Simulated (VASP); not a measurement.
Wanted: the native input for a VASP 6.6.1 run.

| Quantity | Value |
| --- | --- |
| Task | single point |
| Functional | r2SCAN |
| Potentials or basis | VASP PAW PBE potentials, release 64 (S, W_sv) |
| Cutoff | 440 eV |
| k mesh | 12 × 12 × 1 |
| Occupations | gaussian, width 0.03 eV |
| Spin | no spin polarisation |
| Dipole correction | yes |
| Further INCAR settings | ALGO = Normal; EDIFF = 1e-06; NBANDS = 20 |

System: WS2, a sheet with vacuum.

```xyz
3
Lattice="3.1814 0.0000 0.0000 -1.5907 2.7551 0.0000 0.0000 0.0000 30.0800" Properties=species:S:1:pos:R:3 pbc="T T T"
S     1.5907    0.9184    7.0107
S     1.5907    0.9184   10.1293
W     0.0000    1.8368    8.5700
```

These files were run (other wordings do the same):

POSCAR

```
WS2
1.0
    3.1813696419      0.0000000000      0.0000000000
   -1.5906848209      2.7551469287      0.0000000000
    0.0000000000      0.0000000000     30.0800000023
S W
2 1
Direct
    0.6666666667      0.3333333333      0.2330678947
    0.6666666667      0.3333333333      0.3367459350
    0.3333333333      0.6666666667      0.2849069149
```

INCAR.step1

```
SYSTEM = WS2
PREC = Accurate
ENCUT = 440
ISMEAR = 0
SIGMA = 0.03
LREAL = .False.
LASPH = .True.
NELM = 120
LDIPOL = .True.
IDIPOL = 3
DIPOL = 0.5 0.5 0.285
NBANDS = 20
GGA = PE
ALGO = Normal
EDIFF = 1E-5
LWAVE = .True.
LCHARG = .False.
GGA_COMPAT = .False.
NELMDL = -8
```

INCAR.step2

```
SYSTEM = WS2
PREC = Accurate
ENCUT = 440
EDIFF = 1E-6
ISMEAR = 0
SIGMA = 0.03
LREAL = .False.
LASPH = .True.
NELM = 120
ALGO = Normal
ISIF = 2
LWAVE = .False.
LCHARG = .False.
LDIPOL = .True.
IDIPOL = 3
DIPOL = 0.5 0.5 0.285
METAGGA = R2SCAN
LMIXTAU = .True.
NBANDS = 20
ISTART = 1
GGA_COMPAT = .False.
```

KPOINTS

```
Automatic mesh
0
Gamma
  12 12 1
  0 0 0
```

Potentials or basis: VASP PAW PBE potentials, release 64 (S, W_sv).

Run with:

```sh
$ cat potpaw_PBE.64/S/POTCAR potpaw_PBE.64/W_sv/POTCAR > POTCAR
$ cp INCAR.step1 INCAR
$ mpirun -np 1 vasp_std > vasp.out
$ cp INCAR.step2 INCAR
$ mpirun -np 1 vasp_std > vasp.out
```

It gave:

```json
{
 "Largest force": "0.015 eV/Å",
 "Band gap on the k mesh": "1.91 eV (least direct gap 1.93 eV)"
}
```

Caveat: the PAW data sets were made with another functional, which shifts forces and pressure a little; spin-orbit coupling is left out, which moves the levels of the heavy elements.

Wall time 7.2 min on 1 thread of Intel(R) Xeon(R) Processor (Emerald Rapids), on a shared host, peak memory 0.42 GiB.
